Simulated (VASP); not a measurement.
HfO2:

```
Hf O
1.0
     4.78890    0.00000    0.00000
     0.00000    4.78890    0.00000
     0.38230    0.00000    3.18582
Hf O
2 4
Direct
  0.00000 0.00000 0.00000
  0.50000 0.50000 0.50000
  0.19734 0.80666 0.48454
  0.30266 0.30666 0.01546
  0.69734 0.69334 0.98454
  0.80266 0.19334 0.51546
```

This cell differs from its parent crystal: shear of c along a, cell held: +12.0 %.

```yaml
Program: VASP 6.6.1
Task: relaxation of the atoms
Functional: LDA
Potentials_or_basis: VASP PAW LDA potentials, release 64 (Hf_pv, O)
Cutoff: 520 eV
k_mesh: 6 × 6 × 8
Occupations: gaussian, width 0.02 eV
Spin: no spin polarisation
```

At the start: pressure -2.4 GPa; volume 12.18 Å³/atom.

Q: How do energy, volume and symmetry change on relaxing?

A: Over 12 steps the energy falls by 2.4 meV/atom at a fixed cell; space group P2_1/c (No. 14, to 0.1 Å) before and after.

Step by step:
| step | energy change (eV) | largest force (eV/Å) | pressure (GPa) |
| --- | --- | --- | --- |
| 1 | 0.0000 | 0.3123 | -2.36 |
| 2 | -0.0120 | 0.1003 | -2.91 |
| 3 | -0.0130 | 0.0694 | -3.09 |
| 4 | -0.0134 | 0.0215 | -3.04 |
| 5 | -0.0134 | 0.0190 | -3.04 |
| 6 | -0.0135 | 0.0178 | -3.04 |
| 7 | -0.0137 | 0.0153 | -3.04 |
| 8 | -0.0140 | 0.0119 | -3.05 |
| 9 | -0.0142 | 0.0173 | -3.08 |
| 10 | -0.0142 | 0.0147 | -3.07 |
| 11 | -0.0140 | 0.0380 | -3.19 |
| 12 | -0.0142 | 0.0037 | -3.11 |

Final structure:
```
Hf O
1.0
     4.78890    0.00000    0.00000
     0.00000    4.78890    0.00000
     0.38230    0.00000    3.18582
Hf O
2 4
Direct
  0.00000 0.00000 0.00000
  0.50000 0.50000 0.50000
  0.20079 0.80992 0.47734
  0.29921 0.30992 0.02266
  0.70079 0.69008 0.97734
  0.79921 0.19008 0.52266
```

Caveat: the cell differs from its parent crystal (shear of c along a, cell held: +12.0 %).

Cost: the LDA relaxation behind this (6 atoms in its input) took 6 min of wall time on 2 MPI ranks of Intel Xeon Platinum 8488C (Sapphire Rapids). The command was `mpirun -np 2 vasp_std > vasp.out`. The host was shared with other jobs, which can slow a run.
